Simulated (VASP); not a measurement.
Runs of VASP 6.6.1 on B2O. The structure is that of space group P-3m1 (No. 164), or close to it. The cells are those of the table. 

| cell | further INCAR settings | gap on the mesh (eV) | pressure (GPa) | largest force (eV/Å) |
| --- | --- | --- | --- | --- |
| a = 2.412, b = 2.412, c = 10.346 Å, angles 90.0, 90.0, 120.0°, 6 atoms | ALGO = Fast; EDIFF = 1e-07; NBANDS = 21 | none | 18.6 | 1.99 |
| a = 2.543, b = 2.543, c = 8.921 Å, angles 90.0, 90.0, 120.0°, 6 atoms | ALGO = Fast; EDIFF = 1e-06; NBANDS = 21 | none | 11.7 | 1.66 |
| a = 2.614, b = 2.614, c = 8.810 Å, angles 90.0, 90.0, 120.0°, 6 atoms | ALGO = Fast; EDIFF = 1e-06; NBANDS = 21 | none | (a) | 2.25 |
| a = 2.478, b = 2.478, c = 9.806 Å, angles 90.0, 90.0, 120.0°, 6 atoms | ALGO = Fast; EDIFF = 1e-06; NBANDS = 21 | none | (b) | 1.00 |
| a = 2.410, b = 2.410, c = 9.930 Å, angles 90.0, 90.0, 120.0°, 6 atoms | ALGO = Fast; EDIFF = 1e-06; NBANDS = 21 | none | 25.1 | 2.21 |
| a = 2.545, b = 2.545, c = 9.295 Å, angles 90.0, 90.0, 120.0°, 6 atoms | ALGO = Fast; EDIFF = 1e-06; NBANDS = 21 | none | 5.3 | 0.66 |

Alike in all rows: task single point; level PBE+D3(BJ); potentials or basis VASP PAW PBE potentials, release 64 (B, O); no spin polarisation; k mesh 21 × 21 × 6; cutoff (eV) 520; smearing gaussian 0.15 eV.

Problem. Fill in the values left out.

Solution. (a) 0.9; (b) 11.1.

Caveats: forces of over 1 eV/Å act on the atoms, so gaps and moduli don't describe the material at rest (at least some runs); the stress differs along the axes, from -6 to 31 GPa (at least some runs); the stress differs along the axes, from 8 to 20 GPa (at least some runs); the stress differs along the axes, from -8 to 19 GPa (at least some runs); the stress differs along the axes, from 1 to 16 GPa (at least some runs); the stress differs along the axes, from 3 to 36 GPa (at least some runs); the stress differs along the axes, from 4 to 9 GPa (at least some runs).

A gap of «none» marks levels without a gap at the run's occupations.

Cost: 6 timed runs behind this (PBE+D3(BJ) single point; inputs of 6 atoms) took 4.4 to 9.6 min of wall time each (median 7.3 min), on one MPI rank of virtual AMD Turin. Launch command: `mpirun -np 1 vasp_std > vasp.out`. The hosts were shared, so the times are rough.
